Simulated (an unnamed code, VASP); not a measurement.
**One calculation of YAu, two programs**

```
Y Au
1.0
     3.55900    0.00000    0.00000
     0.00000    3.55900    0.00000
     0.00000    0.00000    3.55900
Y Au
1 1
Direct
  0.50000 0.50000 0.50000
  0.00000 0.00000 0.00000
```

Alike in both runs: task relaxation of cell and atoms; functional LDA; k mesh 12 × 12 × 12; occupations gaussian, width 0.1 eV; no spin polarisation.

|  | VASP | unnamed code |
| --- | --- | --- |
| version | VASP 6.6.1 | unnamed code |
| potentials or method | VASP PAW LDA potentials, release 64 (Y_sv, Au) | scalar-relativistic, plane waves, PAW |
| plane-wave cutoff (eV) | 600 | 420 |
| valence electrons in the cell | 22 | 30 |

```csv
,VASP,unnamed code,unnamed code less VASP
"gap on the k mesh at the Fermi level, each at its own relaxed structure (eV)",none,none,-
relaxed volume (Å³/atom),21.73,21.70,-0.031
relaxed length of the cell vector where the two differ most in proportion (Å),3.516,3.514,-0.0016
```

LDA's correlation is that of Perdew and Zunger in VASP and of Perdew and Wang (1992) in the unnamed code. A gap of «none» marks a metal or a gap that the smearing closes. VASP's potentials hold 22 valence electrons a cell and the unnamed code's 30, so a difference there can come from the potentials and not from the codes.

Spin-orbit coupling is off throughout.

Cost of the runs:

- unnamed code: 19 s of wall time on 1 thread of an Arm Neoverse V1, started by `dft run input.yaml --threads 1 --pin off --max-ram 3072MiB --backend cpu --events-out ev --progress --plain --runs-dir out`.

Each time is that of a single run on a shared host, so it is rough. The unnamed code's time covers its whole relaxation, of 5 steps. The unnamed code was a development build.
